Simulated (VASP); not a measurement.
# WBrF4 (F-43m) in VASP: single point with PBE

Aim: the single point of WBrF4 with PBE.

All numbers are computed with VASP 6.6.1; they aren't measurements. Logs are shortened: lines on timing, memory, paths and dates and some standing lists are left out, and cuts for length are marked.

## (1) The cell of the first run

Symmetry: F-43m, No. 216, cubic system. Conventional cell: a = 7.261 Å, b = 7.261 Å, c = 7.261 Å, α = 90.00°, β = 90.00°, γ = 90.00°. W (site symmetry -43m) has 12 F at 3.01 Å and 4 Br at 3.14 Å within 4.0 Å. Br (site symmetry -43m) has 12 F at 3.01 Å and 4 W at 3.14 Å within 4.0 Å. Within 3.4 Å of F (site symmetry 3m) lie 6 F at 2.57 Å and 3 W at 3.01 Å and 3 Br at 3.01 Å.

The cell was generated, and may not be a known phase.

## (2) Single point, PBE

The input, INCAR:

```
SYSTEM = WBrF4
  PREC = Accurate
  ENCUT = 600
  EDIFF = 1E-6
  ISMEAR = 0
  SIGMA = 0.1
  LREAL = .False.
  LASPH = .True.
  NELM = 120
  ALGO = Normal
  ISIF = 2
  LWAVE = .False.
  LCHARG = .False.
  GGA = PE
  NBANDS = 34
  GGA_COMPAT = .False.
```

The input, KPOINTS:

```
regular mesh
0
Gamma
  4 4 4
  0 0 0
```

The input, POSCAR:

```
WBrF4
1.0
    0.0000000000      3.6302558100      3.6302558100
    3.6302558100      0.0000000000      3.6302558100
    3.6302558100      3.6302558100      0.0000000000
W Br F
1 1 4
Direct
    0.0000000000      0.0000000000      0.0000000000
    0.2500000000      0.2500000000      0.2500000000
    0.6250080000      0.6250080000      0.6250080000
    0.6250080000      0.1249760000      0.6250080000
    0.1249760000      0.6250080000      0.6250080000
    0.6250080000      0.6250080000      0.1249760000
```

Potentials or basis: VASP PAW PBE potentials, release 64 (W_sv, Br, F).

Run with:

```bash
> cat potpaw_PBE.64/W_sv/POTCAR potpaw_PBE.64/Br/POTCAR potpaw_PBE.64/F/POTCAR > POTCAR
> mpirun -np 1 vasp_std > vasp.out
```

OUTCAR:

```text
SYSTEM = WBrF4
   PREC = Accurate
   ENCUT = 600
   EDIFF = 1E-6
   ISMEAR = 0
   LREAL = .False.
   LASPH = .True.
   NELM = 120
   ISIF = 2
   GGA = PE

 ion  position               nearest neighbor table
   1  0.000  0.000  0.000-
   2  0.250  0.250  0.250-
   3  0.625  0.625  0.625-
   4  0.625  0.125  0.625-
   5  0.125  0.625  0.625-
   6  0.625  0.625  0.125-

  LATTYP: Found a face centered cubic cell.
 ALAT       =     7.2605116200

  Lattice vectors:

 A1 = (   0.0000000000,   3.6302558100,   3.6302558100)
 A2 = (   3.6302558100,   0.0000000000,   3.6302558100)
 A3 = (   3.6302558100,   3.6302558100,   0.0000000000)

Analysis of symmetry for initial positions (statically):
=====================================================================
 Subroutine PRICEL returns:
 Original cell was already a primitive cell.

 Routine SETGRP: Setting up the symmetry group for a
 face centered cubic supercell.

 Subroutine GETGRP returns: Found 24 space group operations
 (whereof 24 operations were pure point group operations)
 out of a pool of 48 trial point group operations.

The static configuration has the point symmetry T_d .

Analysis of symmetry for dynamics (positions and initial velocities):
=====================================================================
 Subroutine PRICEL returns:
 Original cell was already a primitive cell.

 Routine SETGRP: Setting up the symmetry group for a
 face centered cubic supercell.

 Subroutine GETGRP returns: Found 24 space group operations
 (whereof 24 operations were pure point group operations)
 out of a pool of 48 trial point group operations.

The dynamic configuration has the point symmetry T_d .

 Subroutine INISYM returns: Found 24 space group operations
 (whereof 24 operations are pure point group operations),
 and found     1 'primitive' translations

----------------------------------------------------------------------------------------

                                     Primitive cell

  volume of cell :      95.6845

  direct lattice vectors                    reciprocal lattice vectors
     0.000000000  3.630255810  3.630255810    -0.137731341  0.137731341  0.137731341
     3.630255810  0.000000000  3.630255810     0.137731341 -0.137731341  0.137731341
     3.630255810  3.630255810  0.000000000     0.137731341  0.137731341 -0.137731341

  length of vectors
     5.133957001  5.133957001  5.133957001     0.238557680  0.238557680  0.238557680

  position of ions in fractional coordinates (direct lattice)
     0.000000000  0.000000000  0.000000000
     0.250000000  0.250000000  0.250000000
     0.625008000  0.625008000  0.625008000
     0.625008000  0.124976000  0.625008000
     0.124976000  0.625008000  0.625008000
     0.625008000  0.625008000  0.124976000

  ion indices of the primitive-cell ions
   primitive index   ion index
                 1           1
                 2           2
                 3           3
                 4           4
                 5           5
                 6           6

----------------------------------------------------------------------------------------

 KPOINTS: regular mesh

Automatic generation of k-mesh.
 Grid dimensions read from file:
 generate k-points for:    4    4    4

 Generating k-lattice:

  Cartesian coordinates                     Fractional coordinates (reciprocal lattice)
    -0.034432835  0.034432835  0.034432835     0.250000000  0.000000000  0.000000000
     0.034432835 -0.034432835  0.034432835     0.000000000  0.250000000  0.000000000
     0.034432835  0.034432835 -0.034432835     0.000000000  0.000000000  0.250000000

  Length of vectors
     0.059639420  0.059639420  0.059639420

  Shift w.r.t. Gamma in fractional coordinates (k-lattice)
     0.000000000  0.000000000  0.000000000

 Subroutine IBZKPT returns following result:
 ===========================================

 Found      8 irreducible k-points:

 Following reciprocal coordinates:
            Coordinates               Weight
  0.000000  0.000000  0.000000      1.000000
  0.250000  0.000000  0.000000      8.000000
  0.500000  0.000000  0.000000      4.000000
  0.250000  0.250000  0.000000      6.000000
  0.500000  0.250000  0.000000     24.000000
 -0.250000  0.250000  0.000000     12.000000
  0.500000  0.500000  0.000000      3.000000
 -0.250000  0.500000  0.250000      6.000000
   k-points           NKPTS =      8   k-points in BZ     NKDIM =      8   number of bands    NBANDS=     34
   number of dos      NEDOS =    301   number of ions     NIONS =      6
   total plane-waves  NPLWV =  74088
   dimension x,y,z NGX =    42 NGY =   42 NGZ =   42
   dimension x,y,z NGXF=    84 NGYF=   84 NGZF=   84
   ions per type =               1   1   4
   NGX,Y,Z   is equivalent  to a cutoff of  13.60, 13.60, 13.60 a.u.
   NGXF,Y,Z  is equivalent  to a cutoff of  27.20, 27.20, 27.20 a.u.
 SYSTEM =  WBrF4
   PREC   = accura    normal or accurate (medium, high low for compatibility)
   ISTART =      0    job   : 0-new  1-cont  2-samecut
   ICHARG =      2    charge: 1-file 2-atom 10-const
   ISPIN  =      1    spin polarized calculation?
   LNONCOLLINEAR =      F non collinear calculations
   LSORBIT =      F    spin-orbit coupling
   LASPH  =      T    aspherical Exc in radial PAW
   ENCUT  =  600.0 eV  44.10 Ry    6.64 a.u.  10.25 10.25 10.25*2*pi/ulx,y,z
   NELM   =    120;   NELMIN=  2; NELMDL= -5     # of ELM steps
   EDIFF  = 0.1E-05   stopping-criterion for ELM
   LREAL  =      F    real-space projection
   EDIFFG = 0.1E-04   stopping-criterion for IOM
   NSW    =      0    number of steps for IOM
   IBRION =     -1    ionic relax: 0-MD 1-quasi-New 2-CG
   NFREE  =      0    steps in history (QN), initial steepest desc. (CG)
   ISIF   =      2    stress and relaxation
   ISYM   =      2    0-nonsym 1-usesym 2-fastsym
   POTIM  = 0.5000    time-step for ionic-motion
   TEBEG  =    0.0;   TEEND  =   0.0 temperature during run
   PSTRESS=    0.0 pullay stress
   NELECT =      49.0000    total number of electrons
   NUPDOWN=      -1.0000    fix difference up-down
   EMIN   =  10.00;   EMAX   =-10.00  energy-range for DOS
   EFERMI =   0.00;   METHOD = LEGACY
   ISMEAR =     0;   SIGMA  =   0.10  broadening in eV -4-tet -1-fermi 0-gaus
   EFERMI_NEDOS =   21; number of points for ismear=-14 and -15
   IALGO  =     38    algorithm
   IMIX   =      4    mixing-type and parameters
     AMIX     =   0.40;   BMIX     =  1.00
     AMIX_MAG =   1.60;   BMIX_MAG =  1.00
  volume/ion in A,a.u.               =      15.95       107.62
  Fermi-wavevector in a.u.,A,eV,Ry     =   1.309764  2.475095 23.340537  1.715481
  Thomas-Fermi vector in A             =   2.440340
   LORBIT       =      0    0 simple, 1 ext, 2 COOP (PROOUT), +10 PAW based schemes
   GGA     = PE    functional components
   LHFCALC =     F    Hartree Fock is set to
   AEXX    =    0.0000 exact exchange contribution
   IVDW    =     0    specifies the selected vdW correction
   LEPSILON=     F    determine dielectric tensor
   LRPA    =     F    only Hartree local field effects (RPA)
 non-spin polarized calculation
 Gauss-broadening in eV      SIGMA  =   0.10
  energy-cutoff  :      600.00
  volume of cell :       95.68
 maximum number of plane-waves:      3250
 NGX is ok and might be reduce to    42

 number of electron      48.9999974 magnetization

 Free energy of the ion-electron system (eV)
  ---------------------------------------------------
  ext. energy  EPLUGINS =         0.00000000
  ---------------------------------------------------
  free energy    TOTEN  =       -19.74978021 eV

  energy without entropy =      -19.69587869  energy(sigma->0) =      -19.72282945

 E-fermi :   0.8613     XC(G=0):  -9.9750

 val. band max:        0.8595193431   @ k =   0.0000   0.0000   0.0000
 cond. band min:       0.9634887633   @ k =  -0.2500   0.2500   0.0000
 fundamental gap:      0.1039694202
 Fermi energy:         0.8612731346

 k-point     1 :       0.0000    0.0000    0.0000
  band No.  band energies     occupation
      1     -75.4231      2.00000
      2     -39.3548      2.00000
      3     -39.3548      2.00000
      4     -39.3548      2.00000
      5     -19.9308      2.00000
      6     -19.0767      2.00000
[... 26 lines left out ...]
     33       8.8215      0.00000
     34      13.6890      0.00000

 k-point     2 :       0.2500    0.0000    0.0000
  band No.  band energies     occupation
      1     -75.4231      2.00000
      2     -39.3551      2.00000
      3     -39.3548      2.00000
      4     -39.3548      2.00000
      5     -19.8376      2.00000
      6     -19.1725      2.00000
[... 26 lines left out ...]
     33       9.0497      0.00000
     34      13.1749      0.00000

 k-point     3 :       0.5000    0.0000    0.0000
  band No.  band energies     occupation
      1     -75.4230      2.00000
      2     -39.3554      2.00000
      3     -39.3549      2.00000
      4     -39.3549      2.00000
      5     -19.7032      2.00000
      6     -19.3096      2.00000
[... 26 lines left out ...]
     33       9.2618      0.00000
     34      12.8576      0.00000

 k-point     4 :       0.2500    0.2500    0.0000
  band No.  band energies     occupation
      1     -75.4231      2.00000
      2     -39.3551      2.00000
      3     -39.3549      2.00000
      4     -39.3549      2.00000
      5     -19.8032      2.00000
      6     -19.2053      2.00000
[... 26 lines left out ...]
     33       9.0780      0.00000
     34      12.8239      0.00000

 k-point     5 :       0.5000    0.2500    0.0000
  band No.  band energies     occupation
      1     -75.4231      2.00000
      2     -39.3553      2.00000
      3     -39.3550      2.00000
      4     -39.3549      2.00000
      5     -19.6478      2.00000
      6     -19.3589      2.00000
[... 26 lines left out ...]
     33       9.4913      0.00000
     34      12.8786      0.00000

 k-point     6 :      -0.2500    0.2500    0.0000
  band No.  band energies     occupation
      1     -75.4231      2.00000
      2     -39.3552      2.00000
      3     -39.3550      2.00000
      4     -39.3549      2.00000
      5     -19.7102      2.00000
      6     -19.2964      2.00000
[... 26 lines left out ...]
     33       9.4002      0.00000
     34      12.7542      0.00000

 k-point     7 :       0.5000    0.5000    0.0000
  band No.  band energies     occupation
      1     -75.4231      2.00000
      2     -39.3554      2.00000
      3     -39.3550      2.00000
      4     -39.3550      2.00000
      5     -19.5130      2.00000
      6     -19.4955      2.00000
[... 26 lines left out ...]
     33       9.7348      0.00000
     34      12.8504      0.00000

 k-point     8 :      -0.2500    0.5000    0.2500
  band No.  band energies     occupation
      1     -75.4231      2.00000
      2     -39.3552      2.00000
      3     -39.3552      2.00000
      4     -39.3550      2.00000
      5     -19.5107      2.00000
      6     -19.4929      2.00000
[... 26 lines left out ...]
     33      10.1374      0.00000
     34      12.9381      0.00000

------------------------ aborting loop because EDIFF is reached ----------------------------------------

  FORCE on cell =-STRESS in cart. coord.  units (eV):
  Direction    XX          YY          ZZ          XY          YZ          ZX
  --------------------------------------------------------------------------------------
  -------------------------------------------------------------------------------------
  Total      -12.5806805    -12.5806805    -12.5806805      0.0000000     -0.0000000     -0.0000000
  in kB     -210.6556110   -210.6556110   -210.6556110      0.0000000     -0.0000000     -0.0000000
  external PRESSURE =    -210.6556110 kB  Pullay stress =       0.0000000 kB

 VOLUME and BASIS-vectors are now :
 -----------------------------------------------------------------------------
  energy-cutoff  :      600.00
  volume of cell :       95.68
      direct lattice vectors                 reciprocal lattice vectors
     0.000000000  3.630255810  3.630255810    -0.137731341  0.137731341  0.137731341
     3.630255810  0.000000000  3.630255810     0.137731341 -0.137731341  0.137731341
     3.630255810  3.630255810  0.000000000     0.137731341  0.137731341 -0.137731341

 POSITION                                       TOTAL-FORCE (eV/Angst)
 -----------------------------------------------------------------------------------
      0.00000      0.00000      0.00000         0.000000      0.000000      0.000000
      1.81513      1.81513      1.81513         0.000000      0.000000      0.000000
      4.53788      4.53788      4.53788         0.137472      0.137472      0.137472
      2.72263      4.53788      2.72263        -0.137472      0.137472     -0.137472
      4.53788      2.72263      2.72263         0.137472     -0.137472     -0.137472
      2.72263      2.72263      4.53788        -0.137472     -0.137472      0.137472
 -----------------------------------------------------------------------------------
    total drift:                               -0.000000     -0.000000     -0.000000

  FREE ENERGIE OF THE ION-ELECTRON SYSTEM (eV)
  ---------------------------------------------------
  free  energy   TOTEN  =       -19.7497802098 eV

  energy  without entropy=      -19.6958786947  energy(sigma->0) =      -19.72282945
```

Wall time 73 s (1 thread of Intel Xeon 8481C, shared host); peak memory 0.27 GiB.

Results:

| Quantity | Value |
| --- | --- |
| Free energy | -19.7498 eV |
| Pressure | -21.1 GPa |
| Band gap on the k mesh | zero (an odd number of electrons rules out a gap without spin polarisation) |

Caveat: the k points lie up to 0.37 Å⁻¹ apart, too coarse for converged energies and pressures of a metal; spin-orbit coupling is left out, which moves the levels of the heavy elements; an odd number of electrons without spin polarisation forces a metal; a magnetic or distorted state may lie lower.

The gap in the log of VASP goes by the Fermi energy; the results here count the filled bands.